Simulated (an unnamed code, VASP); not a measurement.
Mg in VASP and in the unnamed code

File INCAR:

```
SYSTEM = Mg
  ALGO = Normal
  EDIFF = 1E-7
  ENCUT = 520
  GGA = CA
  ISIF = 2
  ISMEAR = -1
  LASPH = .True.
  LCHARG = .False.
  LREAL = .False.
  LWAVE = .False.
  NBANDS = 9
  NELM = 60
  PREC = Accurate
  SIGMA = 0.1
```

File KPOINTS:

```
k-points
0
Gamma
  9 9 9
  0 0 0
```

POSCAR

```
Mg
1.0
    0.0000000000      3.3012656237      3.3012656237
    3.3012656237      0.0000000000      3.3012656237
    3.3012656237      3.3012656237      0.0000000000
Mg
2
Direct
    0.1250000000      0.1250000000      0.1250000000
    0.8750000000      0.8750000000      0.8750000000
```

Input for the unnamed code:

```yaml
crystal:
  lattice:
    - [0.0, 3.3012656237, 3.3012656237]
    - [3.3012656237, 0.0, 3.3012656237]
    - [3.3012656237, 3.3012656237, 0.0]
  atoms:
    - { symbol: Mg, position: [0.125, 0.125, 0.125] }
    - { symbol: Mg, position: [0.875, 0.875, 0.875] }
hamiltonian:
  xc: lda
  pseudopotentials:
    kind: paw
    paw:
      Mg: "pseudopotentials/Mg.paw"
basis:
  ecutwfc: 420
  fft_grid_basis: typed
kpoints:
  mp_grid: { grid: [9, 9, 9], shift: [0, 0, 0] }
magnetization:
  spin_polarized: false
scf:
  occupations: { method: fermi_dirac, width: 0.1 }
  lower_state_search: "off"
output:
  stress: true
```

Alike in both runs: task single point; functional LDA; k mesh 9 × 9 × 9; occupations fermi-dirac, width 0.1 eV; no spin polarisation.

```csv
,VASP,unnamed code
version,VASP 6.6.1,unnamed code
potentials or method,"VASP PAW LDA potentials, release 64 (Mg), cutoff 520 eV","plane waves (420 eV) with PAW, scalar-relativistic"
valence electrons in the cell,4,20
```

```tsv
	VASP	unnamed code	unnamed code less VASP
pressure (GPa)	0.5	0.6	+0.10
```

LDA's correlation is that of Perdew and Zunger in VASP and of Perdew and Wang (1992) in the unnamed code. VASP's potentials hold 4 valence electrons a cell and the unnamed code's 20, so a difference there can come from the potentials and not from the codes.

How long it took:

- unnamed code: 0.54 s of wall time on 2 threads of an Intel Xeon Platinum 8559C (Emerald Rapids), started by `dft run input.yaml --threads 2 --pin off --max-ram 5120MiB --backend cpu --events-out ev --progress --plain --runs-dir out`.

Each time is that of a single run on a shared host, so it is rough. A run may also have computed things that aren't shown. The unnamed code was a development build.
